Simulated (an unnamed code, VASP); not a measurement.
**Two plane-wave programs on GaN**

File POSCAR:

```
GaN
1.0
   -2.2489367689     -2.2489367689      0.0000000000
    2.2489367689     -2.2489367689      0.0000000000
    0.0000000000      0.0000000000     10.4957470756
Ga N
4 4
Direct
    0.5000000000      0.5000000000      0.1607034320
    0.0000000000      0.0000000000      0.3749746747
    0.5000000000      0.5000000000      0.5892459174
    0.0000000000      0.0000000000      0.8035171601
    0.5000000000      0.0000000000      0.2678390534
    0.0000000000      0.5000000000      0.4821102961
    0.5000000000      0.0000000000      0.6963815388
    0.0000000000      0.5000000000      0.0535678107
```

File INCAR.step1:

```
SYSTEM = GaN
PREC     = Accurate       ! precision mode
ENCUT    = 520            ! plane-wave cutoff, eV
ISMEAR   = 0              ! smearing method
SIGMA    = 0.05           ! smearing width, eV
LREAL    = .FALSE.        ! projectors in reciprocal space
LASPH    = .TRUE.         ! aspherical terms in the spheres
NELM     = 100            ! most SCF steps
NBANDS   = 46             ! bands
GGA      = PE             ! functional
ALGO     = Normal         ! electronic algorithm
EDIFF    = 1E-4           ! SCF threshold, eV
LWAVE    = .TRUE.         ! write WAVECAR
LCHARG   = .FALSE.        ! write CHGCAR
```

INCAR.step2

```
SYSTEM = GaN
PREC     = Accurate       ! precision mode
ENCUT    = 520            ! plane-wave cutoff, eV
EDIFF    = 1E-7           ! SCF threshold, eV
ISMEAR   = 0              ! smearing method
SIGMA    = 0.05           ! smearing width, eV
LREAL    = .FALSE.        ! projectors in reciprocal space
LASPH    = .TRUE.         ! aspherical terms in the spheres
NELM     = 100            ! most SCF steps
ALGO     = Normal         ! electronic algorithm
ISIF     = 2              ! what is computed and relaxed
LWAVE    = .FALSE.        ! write WAVECAR
LCHARG   = .TRUE.         ! write CHGCAR
METAGGA  = R2SCAN         ! meta-GGA
LMIXTAU  = .TRUE.       
LELF     = .TRUE.         ! ELF
LVHAR    = .TRUE.       
NBANDS   = 46             ! bands
ISTART   = 1
```

Contents of KPOINTS:

```
Automatic mesh
0
G
  8 8 3
  0 0 0
```

Input for the unnamed code:

```yaml
crystal:
  lattice:
    - [-2.2489367689, -2.2489367689, 0.0]
    - [2.2489367689, -2.2489367689, 0.0]
    - [0.0, 0.0, 10.4957470756]
  atoms:
    - { symbol: Ga, position: [0.5, 0.5, 0.160703432] }
    - { symbol: Ga, position: [0.0, 0.0, 0.3749746747] }
    - { symbol: Ga, position: [0.5, 0.5, 0.5892459174] }
    - { symbol: Ga, position: [0.0, 0.0, 0.8035171601] }
    - { symbol: "N", position: [0.5, 0.0, 0.2678390534] }
    - { symbol: "N", position: [0.0, 0.5, 0.4821102961] }
    - { symbol: "N", position: [0.5, 0.0, 0.6963815388] }
    - { symbol: "N", position: [0.0, 0.5, 0.0535678107] }
basis:
  ecutwfc: 500
kpoints:
  mp_grid: { grid: [8, 8, 3] }
hamiltonian:
  xc: r2scan
scf:
  occupations: { method: gaussian, width: 0.05 }
output:
  forces: true
  stress: true
  eigenvalues: true
```

Alike in both runs: task single point; functional r2SCAN; k mesh 8 × 8 × 3; occupations gaussian, width 0.05 eV; no spin polarisation.

```csv
,VASP,unnamed code
version,VASP 6.6.1,unnamed code
potentials or method,"VASP PAW PBE potentials, release 64 (Ga_d, N), cutoff 520 eV","scalar-relativistic, plane waves, PAW"
valence electrons in the cell,72,72
```

```tsv
	VASP	unnamed code	unnamed code less VASP
gap on the k mesh at the Fermi level (eV)	none	none	-
pressure (GPa)	-2.6	-3.3	-0.74
traceless stress, the component that is largest in VASP (GPa)	-5.66	-5.72	-0.055
rms of the force components (eV/Å)	0.687	0.674	-0.0131
```

VASP's potentials were made for PBE, not for r2SCAN. Atom by atom the forces differ by 0.027 eV/Å (rms over components). A gap of «none» marks a metal or a gap that the smearing closes.

Time and hardware:

- unnamed code: 53 s of wall time on 2 threads of an Intel Xeon at 2.5 GHz (Skylake/Cascade Lake), started by `dft run input.yaml --threads 2 --pin off --max-ram 5120MiB --backend cpu --events-out ev --progress --plain --runs-dir out`.

Each time is that of a single run on a shared host, so it is rough. A time includes anything else that the run computed. The unnamed code was a development build.
